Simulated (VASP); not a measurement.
Cl, 4 atoms in the cell. Symmetry: Cmce, No. 64, orthorhombic system. The conventional cell has a = 6.290 Å, b = 4.500 Å, c = 8.210 Å, α = 90.00°, β = 90.00°, γ = 90.00°. Cl (site symmetry m) has 1 Cl at 2.02 Å within 2.7 Å. 

```yaml
Program: VASP 6.6.1
Task: single point
Functional: PBE
Potentials_or_basis: VASP PAW PBE potentials, release 64 (Cl)
Cutoff: 500 eV
k_mesh: 5 × 5 × 2
Occupations: fermi-dirac, width 0.05 eV
Spin: no spin polarisation
Dipole_correction: no
Further_INCAR_settings: ALGO = Normal; EDIFF = 1e-06; NBANDS = 22
```

Potentials or basis: VASP PAW PBE potentials, release 64 (Cl).

Launch:

```bash
$ cat potpaw_PBE.64/Cl/POTCAR > POTCAR
$ mpirun -np 1 vasp_std > vasp.out
```

Hardware: 1 thread of Intel(R) Xeon(R) Processor (Emerald Rapids), with other jobs on the host.

**Question.** Estimate the wall time of this run.

**Answer.** It took 44 s on 1 thread of Intel(R) Xeon(R) Processor (Emerald Rapids), with other jobs on the host, peak memory 0.2 GiB. Counts: scf iterations 12, k points 18.
